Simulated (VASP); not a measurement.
Here is a VASP 6.6.1 calculation.

The input INCAR:

```
SYSTEM = Pr2SbSe2
ALGO = Normal ; EDIFF = 1E-6
ENCUT = 500 ; GGA = PE
GGA_COMPAT = .False. ; ISIF = 2
ISMEAR = 0 ; LASPH = .True.
LCHARG = .False. ; LMAXMIX = 6
LREAL = .False. ; LWAVE = .False.
NBANDS = 28 ; NELM = 200
PREC = Accurate ; SIGMA = 0.1
```

The input KPOINTS:

```
k-points
0
Gamma
  4 4 4
  0 0 0
```

Contents of POSCAR:

```
Pr2SbSe2
1.0
    4.5487502200      0.0000000000      0.0000000000
    0.0000000000      4.5487502200      0.0000000000
    0.0000000000      0.0000000000      7.2574802800
Pr Sb Se
2 1 2
Direct
    0.5000000000      0.5000000000      0.0000000000
    0.0000000000      0.0000000000      0.5000000000
    0.5000000000      0.5000000000      0.5000000000
    0.0000000000      0.5000000000      0.0000000000
    0.5000000000      0.0000000000      0.0000000000
```

Potentials or basis: VASP PAW PBE potentials, release 64 (Pr_3, Sb, Se), 4f in core.

The run is started by

```console
$ cat potpaw_PBE.64/Pr_3/POTCAR potpaw_PBE.64/Sb/POTCAR potpaw_PBE.64/Se/POTCAR > POTCAR
$ mpirun -np 1 vasp_std > vasp.out
```

(1) Predict the pressure.

(2) Estimate the band gap on the k mesh.

Answers

(1) 29.9 GPa.

(2) zero (an odd number of electrons rules out a gap without spin polarisation).

Caveat: the cell stands under pressure; spin-orbit coupling is left out, which moves the levels of the heavy elements; the 4f electrons are frozen in the core, so they carry no moment and show no levels; the run has no spin polarisation.

Timing: the PBE single point behind this (5 atoms in its input) took 30 s of wall time on one MPI rank of Intel Xeon 6975P-C (Granite Rapids). The host was shared with other jobs.
